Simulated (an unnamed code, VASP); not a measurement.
**SnO2: VASP beside the unnamed code**

File INCAR:

```
ALGO = Normal ; EDIFF = 1E-6
ENCUT = 520 ; GGA = PE
ISIF = 2 ; ISMEAR = 0
LASPH = T ; LCHARG = T
LELF = T ; LREAL = F
LVHAR = T ; LWAVE = F
NBANDS = 20 ; NELM = 80
PREC = Accurate ; SIGMA = 0.05
```

The input KPOINTS:

```
k-points
0
Gamma
  12 12 12
```

Contents of POSCAR:

```
SnO2
1.0
    1.6167660720      0.9334403269      4.9182553763
   -1.6167660720      0.9334403269      4.9182553763
    0.0000000000     -1.8668806537      4.9182553763
Sn O
1 2
Direct
    0.5089551556      0.5024030499      0.4886417945
    0.2016597690      0.2259675528      0.2770207008
    0.7318944206      0.7562022044      0.8072553524
```

Input for the unnamed code:

```yaml
crystal:
  lattice:
    - [1.616766072, 0.9334403269, 4.9182553763]
    - [-1.616766072, 0.9334403269, 4.9182553763]
    - [0.0, -1.8668806537, 4.9182553763]
  atoms:
    - { symbol: Sn, position: [0.5089551556, 0.5024030499, 0.4886417945] }
    - { symbol: O, position: [0.201659769, 0.2259675528, 0.2770207008] }
    - { symbol: O, position: [0.7318944206, 0.7562022044, 0.8072553524] }
basis:
  ecutwfc: 520.0
kpoints:
  mp_grid: { grid: [12, 12, 12] }
hamiltonian:
  xc: pbe
  pseudopotentials: { kind: paw, paw: { folder: soft_1 } }
scf:
  occupations: { method: gaussian, width: 0.05 }
output:
  forces: true
  stress: true
  eigenvalues: true
```

Change from the starting cell: mode 4 frozen in at -0.039 Å and mode 5 at -0.118 Å (largest displacements).

Alike in both runs: task single point; functional PBE; k mesh 12 × 12 × 12; occupations gaussian, width 0.05 eV; no spin polarisation.

|  | VASP | unnamed code |
| --- | --- | --- |
| version | VASP 6.6.1 | unnamed code |
| potentials or method | VASP PAW PBE potentials, release 64 (Sn_d, O) | scalar-relativistic, plane waves, PAW |
| plane-wave cutoff (eV) | 520 | 520 |
| valence electrons in the cell | 26 | 26 |

The unnamed code gave:

```
gap on the k mesh at the Fermi level (eV)                     : 2.01
least direct gap on the mesh (eV)                             : 2.16
pressure (GPa)                                                : 2.5
traceless stress, the component that is largest in VASP (GPa) : -1.98
rms of the force components (eV/Å)                            : 0.942
```

Task: What did VASP give for the same quantities?

Result: gap on the k mesh at the Fermi level (eV): 1.99; least direct gap on the mesh (eV): 2.14; pressure (GPa): 3.1; traceless stress, the component that is largest in VASP (GPa): -2.02; rms of the force components (eV/Å): 0.972.

Atom by atom the forces differ by 0.038 eV/Å (rms over components).

Run times:

- unnamed code: 88 s of wall time on 1 thread of an Arm Neoverse V1, started by `dft run input.yaml --threads 1 --pin off --max-ram 2048MiB --backend cpu --events-out ev --progress --plain --runs-dir out`.

Each run was timed once on a host shared with other jobs, which can slow it. A run may also have computed things that aren't shown. The unnamed code was a development build.
